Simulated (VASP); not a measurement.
# HfH2 (Fd-3m) in VASP: single point with PBE

Aim: the single point of HfH2 with PBE.

Program: VASP 6.6.1. These are calculated values, not measurements. Logs are shortened: lines on timing, memory, paths and dates and some standing lists are left out, and cuts for length are marked.

**1. The cell of the first run**

It takes space group Fd-3m (No. 227, cubic). The conventional cell has a = 6.470 Å, b = 6.470 Å, c = 6.470 Å, α = 90.00°, β = 90.00°, γ = 90.00°. Hf (site symmetry -43m) has 12 H at 2.68 Å and 4 Hf at 2.80 Å within 3.5 Å. H (site symmetry -3m) has 6 H at 2.29 Å and 6 Hf at 2.68 Å within 3.0 Å.

**2. Single point, PBE**

Contents of INCAR:

```
ALGO = Normal ; EDIFF = 1E-6
ENCUT = 500 ; GGA = PE
GGA_COMPAT = F ; ISIF = 2
ISMEAR = -1 ; LASPH = T
LCHARG = T ; LELF = T
LREAL = F ; LVHAR = T
LWAVE = F ; NBANDS = 21
NELM = 120 ; PREC = Accurate
SIGMA = 0.1
```

Contents of KPOINTS:

```
k-points
0
Gamma
  9 9 9
```

Contents of POSCAR:

```
HfH2
1.0
    0.0000000000      3.2351950000      3.2351950000
    3.2351950000      0.0000000000      3.2351950000
    3.2351950000      3.2351950000      0.0000000000
Hf H
2 4
Direct
    0.0000000000      0.0000000000      0.0000000000
    0.2500000000      0.2500000000      0.2500000000
    0.6250000000      0.6250000000      0.6250000000
    0.1250000000      0.6250000000      0.6250000000
    0.6250000000      0.6250000000      0.1250000000
    0.6250000000      0.1250000000      0.6250000000
```

Potentials or basis: VASP PAW PBE potentials, release 64 (Hf_pv, H).

Started as:

```sh
cat potpaw_PBE.64/Hf_pv/POTCAR potpaw_PBE.64/H/POTCAR > POTCAR
mpirun -np 1 vasp_std > vasp.out
```

OUTCAR:

```text
EDIFF = 1E-6
   ENCUT = 500
   GGA = PE
   ISIF = 2
   ISMEAR = -1
   LASPH = T
   LREAL = F
   NELM = 120
   PREC = Accurate

 ion  position               nearest neighbor table
   1  0.000  0.000  0.000-   2 2.80   2 2.80   2 2.80   2 2.80
   2  0.250  0.250  0.250-   1 2.80   1 2.80   1 2.80   1 2.80
   3  0.625  0.625  0.625-
   4  0.125  0.625  0.625-
   5  0.625  0.625  0.125-
   6  0.625  0.125  0.625-

  LATTYP: Found a face centered cubic cell.
 ALAT       =     6.4703900000

  Lattice vectors:

 A1 = (   0.0000000000,   3.2351950000,   3.2351950000)
 A2 = (   3.2351950000,   0.0000000000,   3.2351950000)
 A3 = (   3.2351950000,   3.2351950000,   0.0000000000)

Analysis of symmetry for initial positions (statically):
=====================================================================
 Subroutine PRICEL returns:
 Original cell was already a primitive cell.

 Routine SETGRP: Setting up the symmetry group for a
 face centered cubic supercell.

 Subroutine GETGRP returns: Found 48 space group operations
 (whereof 24 operations were pure point group operations)
 out of a pool of 48 trial point group operations.

The static configuration has the point symmetry T_d .
 The point group associated with its full space group is O_h .

Analysis of symmetry for dynamics (positions and initial velocities):
=====================================================================
 Subroutine PRICEL returns:
 Original cell was already a primitive cell.

 Routine SETGRP: Setting up the symmetry group for a
 face centered cubic supercell.

 Subroutine GETGRP returns: Found 48 space group operations
 (whereof 24 operations were pure point group operations)
 out of a pool of 48 trial point group operations.

The dynamic configuration has the point symmetry T_d .
 The point group associated with its full space group is O_h .

 Subroutine INISYM returns: Found 48 space group operations
 (whereof 24 operations are pure point group operations),
 and found     1 'primitive' translations

----------------------------------------------------------------------------------------

                                     Primitive cell

  volume of cell :      67.7223

  direct lattice vectors                    reciprocal lattice vectors
     0.000000000  3.235195000  3.235195000    -0.154550189  0.154550189  0.154550189
     3.235195000  0.000000000  3.235195000     0.154550189 -0.154550189  0.154550189
     3.235195000  3.235195000  0.000000000     0.154550189  0.154550189 -0.154550189

  length of vectors
     4.575256646  4.575256646  4.575256646     0.267688780  0.267688780  0.267688780

  position of ions in fractional coordinates (direct lattice)
     0.000000000  0.000000000  0.000000000
     0.250000000  0.250000000  0.250000000
     0.625000000  0.625000000  0.625000000
     0.125000000  0.625000000  0.625000000
     0.625000000  0.625000000  0.125000000
     0.625000000  0.125000000  0.625000000

  ion indices of the primitive-cell ions
   primitive index   ion index
                 1           1
                 2           2
                 3           3
                 4           4
                 5           5
                 6           6

----------------------------------------------------------------------------------------

 KPOINTS: k-points

Automatic generation of k-mesh.
 Grid dimensions read from file:
 generate k-points for:    9    9    9

 Generating k-lattice:

  Cartesian coordinates                     Fractional coordinates (reciprocal lattice)
    -0.017172243  0.017172243  0.017172243     0.111111111  0.000000000  0.000000000
     0.017172243 -0.017172243  0.017172243     0.000000000  0.111111111  0.000000000
     0.017172243  0.017172243 -0.017172243     0.000000000  0.000000000  0.111111111

  Length of vectors
     0.029743198  0.029743198  0.029743198

  Shift w.r.t. Gamma in fractional coordinates (k-lattice)
     0.000000000  0.000000000  0.000000000

 Subroutine IBZKPT returns following result:
 ===========================================

 Found     35 irreducible k-points:

 Following reciprocal coordinates:
            Coordinates               Weight
  0.000000  0.000000  0.000000      1.000000
  0.111111  0.000000  0.000000      8.000000
  0.222222  0.000000  0.000000      8.000000
  0.333333  0.000000  0.000000      8.000000
  0.444444  0.000000  0.000000      8.000000
  0.111111  0.111111  0.000000      6.000000
[... 16 lines left out ...]
 -0.333333  0.333333  0.000000     12.000000
  0.444444  0.444444  0.000000      6.000000
 [... further k-points ...]
   k-points           NKPTS =     35   k-points in BZ     NKDIM =     35   number of bands    NBANDS=     21
   number of dos      NEDOS =    301   number of ions     NIONS =      6
   total plane-waves  NPLWV =  46656
   dimension x,y,z NGX =    36 NGY =   36 NGZ =   36
   dimension x,y,z NGXF=    72 NGYF=   72 NGZF=   72
   ions per type =               2   4
   NGX,Y,Z   is equivalent  to a cutoff of  13.08, 13.08, 13.08 a.u.
   NGXF,Y,Z  is equivalent  to a cutoff of  26.16, 26.16, 26.16 a.u.
 SYSTEM =  unknown system
   PREC   = accura    normal or accurate (medium, high low for compatibility)
   ISTART =      0    job   : 0-new  1-cont  2-samecut
   ICHARG =      2    charge: 1-file 2-atom 10-const
   ISPIN  =      1    spin polarized calculation?
   LNONCOLLINEAR =      F non collinear calculations
   LSORBIT =      F    spin-orbit coupling
   LASPH  =      T    aspherical Exc in radial PAW
   ENCUT  =  500.0 eV  36.75 Ry    6.06 a.u.   8.34  8.34  8.34*2*pi/ulx,y,z
   NELM   =    120;   NELMIN=  2; NELMDL= -5     # of ELM steps
   EDIFF  = 0.1E-05   stopping-criterion for ELM
   LREAL  =      F    real-space projection
   EDIFFG = 0.1E-04   stopping-criterion for IOM
   NSW    =      0    number of steps for IOM
   IBRION =     -1    ionic relax: 0-MD 1-quasi-New 2-CG
   NFREE  =      0    steps in history (QN), initial steepest desc. (CG)
   ISIF   =      2    stress and relaxation
   ISYM   =      2    0-nonsym 1-usesym 2-fastsym
   POTIM  = 0.5000    time-step for ionic-motion
   TEBEG  =    0.0;   TEEND  =   0.0 temperature during run
   PSTRESS=    0.0 pullay stress
   NELECT =      24.0000    total number of electrons
   NUPDOWN=      -1.0000    fix difference up-down
   EMIN   =  10.00;   EMAX   =-10.00  energy-range for DOS
   EFERMI =   0.00;   METHOD = LEGACY
   ISMEAR =    -1;   SIGMA  =   0.10  broadening in eV -4-tet -1-fermi 0-gaus
   EFERMI_NEDOS =   21; number of points for ismear=-14 and -15
   IALGO  =     38    algorithm
   IMIX   =      4    mixing-type and parameters
     AMIX     =   0.40;   BMIX     =  1.00
     AMIX_MAG =   1.60;   BMIX_MAG =  1.00
  volume/ion in A,a.u.               =      11.29        76.17
  Fermi-wavevector in a.u.,A,eV,Ry     =   1.158514  2.189275 18.261137  1.342156
  Thomas-Fermi vector in A             =   2.295116
   LORBIT       =      0    0 simple, 1 ext, 2 COOP (PROOUT), +10 PAW based schemes
   GGA     = PE    functional components
   LHFCALC =     F    Hartree Fock is set to
   AEXX    =    0.0000 exact exchange contribution
   IVDW    =     0    specifies the selected vdW correction
   LEPSILON=     F    determine dielectric tensor
   LRPA    =     F    only Hartree local field effects (RPA)
 non-spin polarized calculation
  energy-cutoff  :      500.00
  volume of cell :       67.72
 maximum number of plane-waves:      1759
 NGX is ok and might be reduce to    36
   NGX = 17   NGY = 17   NGZ = 17

 number of electron      24.0000000 magnetization

 Free energy of the ion-electron system (eV)
  ---------------------------------------------------
  ext. energy  EPLUGINS =         0.00000000
  ---------------------------------------------------
  free energy    TOTEN  =       -27.97085337 eV

  energy without entropy =      -27.77876109  energy(sigma->0) =      -27.87480723

 E-fermi :   2.9525     XC(G=0): -10.3648

 val. band max:        2.9474636070   @ k =  -0.1111   0.1111   0.0000
 cond. band min:       2.9747613582   @ k =   0.3333   0.3333   0.0000
 fundamental gap:      0.0272977512
 Fermi energy:         2.9525074470

 k-point     1 :       0.0000    0.0000    0.0000
  band No.  band energies     occupation
      1     -28.2585      2.00000
      2     -28.2585      2.00000
      3     -28.2585      2.00000
      4     -27.6241      2.00000
      5     -27.6241      2.00000
      6     -27.6241      2.00000
[... 13 lines left out ...]
     20       8.4928      0.00000
     21       8.4928      0.00000

 k-point     2 :       0.1111    0.0000    0.0000
  band No.  band energies     occupation
      1     -28.2675      2.00000
      2     -28.2675      2.00000
      3     -28.2576      2.00000
      4     -27.6273      2.00000
      5     -27.6147      2.00000
      6     -27.6147      2.00000
[... 13 lines left out ...]
     20       8.4347      0.00000
     21       8.4347      0.00000

 k-point     3 :       0.2222    0.0000    0.0000
  band No.  band energies     occupation
      1     -28.2891      2.00000
      2     -28.2891      2.00000
      3     -28.2558      2.00000
      4     -27.6346      2.00000
      5     -27.5920      2.00000
      6     -27.5920      2.00000
[... 13 lines left out ...]
     20       8.2369      0.00000
     21       9.0434      0.00000
[... 457 lines left out ...]
 k-point    23 :      -0.3333    0.3333    0.0000
  band No.  band energies     occupation
      1     -28.4136      2.00000
      2     -28.3637      2.00000
      3     -28.0741      2.00000
      4     -27.8250      2.00000
      5     -27.5139      2.00000
      6     -27.4711      2.00000
[... 13 lines left out ...]
     20       8.0969      0.00000
     21       8.2021      0.00000

 k-point    24 :       0.4444    0.4444    0.0000
  band No.  band energies     occupation
      1     -28.3957      2.00000
      2     -28.3957      2.00000
      3     -28.0087      2.00000
      4     -27.9001      2.00000
      5     -27.4809      2.00000
      6     -27.4809      2.00000
[... 13 lines left out ...]
     20       7.6186      0.00000
     21       9.8888      0.00000

 [... further k-points ...]

------------------------ aborting loop because EDIFF is reached ----------------------------------------

  FORCE on cell =-STRESS in cart. coord.  units (eV):
  Direction    XX          YY          ZZ          XY          YZ          ZX
  --------------------------------------------------------------------------------------
  -------------------------------------------------------------------------------------
  Total       -2.2376407     -2.2376407     -2.2376407      0.0000000     -0.0000000      0.0000000
  in kB      -52.9382467    -52.9382467    -52.9382467      0.0000000     -0.0000000      0.0000000
  external PRESSURE =     -52.9382467 kB  Pullay stress =       0.0000000 kB

 VOLUME and BASIS-vectors are now :
 -----------------------------------------------------------------------------
  energy-cutoff  :      500.00
  volume of cell :       67.72
      direct lattice vectors                 reciprocal lattice vectors
     0.000000000  3.235195000  3.235195000    -0.154550189  0.154550189  0.154550189
     3.235195000  0.000000000  3.235195000     0.154550189 -0.154550189  0.154550189
     3.235195000  3.235195000  0.000000000     0.154550189  0.154550189 -0.154550189

 POSITION                                       TOTAL-FORCE (eV/Angst)
 -----------------------------------------------------------------------------------
      0.00000      0.00000      0.00000        -0.000000     -0.000000     -0.000000
      1.61760      1.61760      1.61760         0.000000      0.000000      0.000000
      4.04399      4.04399      4.04399         0.000000      0.000000     -0.000000
      4.04399      2.42640      2.42640         0.000000      0.000000     -0.000000
      2.42640      2.42640      4.04399         0.000000      0.000000     -0.000000
      2.42640      4.04399      2.42640         0.000000      0.000000     -0.000000
 -----------------------------------------------------------------------------------
    total drift:                                0.000000     -0.000000      0.000000

  FREE ENERGIE OF THE ION-ELECTRON SYSTEM (eV)
  ---------------------------------------------------
  free  energy   TOTEN  =       -27.9708533691 eV

  energy  without entropy=      -27.7787610857  energy(sigma->0) =      -27.87480723
```

Wall time 59 s (1 thread of Intel Xeon 8481C, shared host); peak memory 0.22 GiB.

What came out:

- Free energy: -27.9709 eV
- Pressure: -5.3 GPa
- Band gap on the k mesh: zero (bands 12 and 13 overlap by 0.39 eV)

Caveat: the cell stands under tension; spin-orbit coupling is left out, which moves the levels of the heavy elements.

The gap in the log of VASP goes by the Fermi energy; the results here count the filled bands.